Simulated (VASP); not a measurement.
Write the native input for VASP 6.6.1 that does the following.

```yaml
Task: single point
Functional: PBEsol
Potentials_or_basis: VASP PAW PBE potentials, release 64 (Gd, O)
Cutoff: 600 eV
k_mesh: 10 × 10 × 6
Occupations: gaussian, width 0.05 eV
Spin: collinear spin, ferromagnetic start
Starting_moments: "[7.0, 0.0, 0.0] μB"
Dipole_correction: no
Further_INCAR_settings: ALGO = Normal; EDIFF = 1e-06; NBANDS = 26
```

The structure of GdO2 lies in POSCAR:

```
GdO2
1.0
    3.5389310210      0.0000000000      0.0000000000
   -1.7694655105      3.0648041664      0.0000000000
    0.0000000000      0.0000000000      4.4108164337
Gd O
1 2
Direct
    0.0000000000      0.0000000000      0.0000000000
    0.3333333333      0.6666666667      0.2116975192
    0.6666666667      0.3333333333      0.7883024808
```

The input as run:

INCAR

```
SYSTEM = GdO2
ALGO = Normal ; EDIFF = 1E-6
ENCUT = 600 ; GGA = PS
GGA_COMPAT = .FALSE. ; ISIF = 2
ISMEAR = 0 ; ISPIN = 2
LASPH = .TRUE. ; LCHARG = .TRUE.
LELF = .TRUE. ; LMAXMIX = 6
LORBIT = 11 ; LREAL = .FALSE.
LVHAR = .TRUE. ; LWAVE = .FALSE.
MAGMOM = 7 0 0 ; NBANDS = 26
NELM = 200 ; PREC = Accurate
SIGMA = 0.05
```

KPOINTS

```
k-points
0
G
  10 10 6
  0 0 0
```

Potentials or basis: VASP PAW PBE potentials, release 64 (Gd, O).

Launch:

```sh
$ cat potpaw_PBE.64/Gd/POTCAR potpaw_PBE.64/O/POTCAR > POTCAR
$ mpirun -np 1 vasp_std > vasp.out
```

It gave:

| Item | Value |
| --- | --- |
| Pressure | 0.5 GPa |
| Largest force | 0.052 eV/Å |
| Band gap on the k mesh | zero (filled and empty bands overlap) |
| Net moment | 6.00 μB per cell |
| Site moments | Gd +6.60; O -0.34 μB |
| Valence electrons inside the program's atomic spheres | Gd 15.22; O 4.93 |

Caveat: the PAW data sets were made with another functional, which shifts forces and pressure a little; spin-orbit coupling is left out, which moves the levels of the heavy elements; a cell with one magnetic atom can't hold antiferromagnetic order, which such compounds often take; semilocal functionals describe open f shells poorly, which spoils levels, moments and volumes.

It took 25 min on 1 thread of Oxide Virtual Turin-like Processor, with other jobs on the host, peak memory 0.31 GiB.
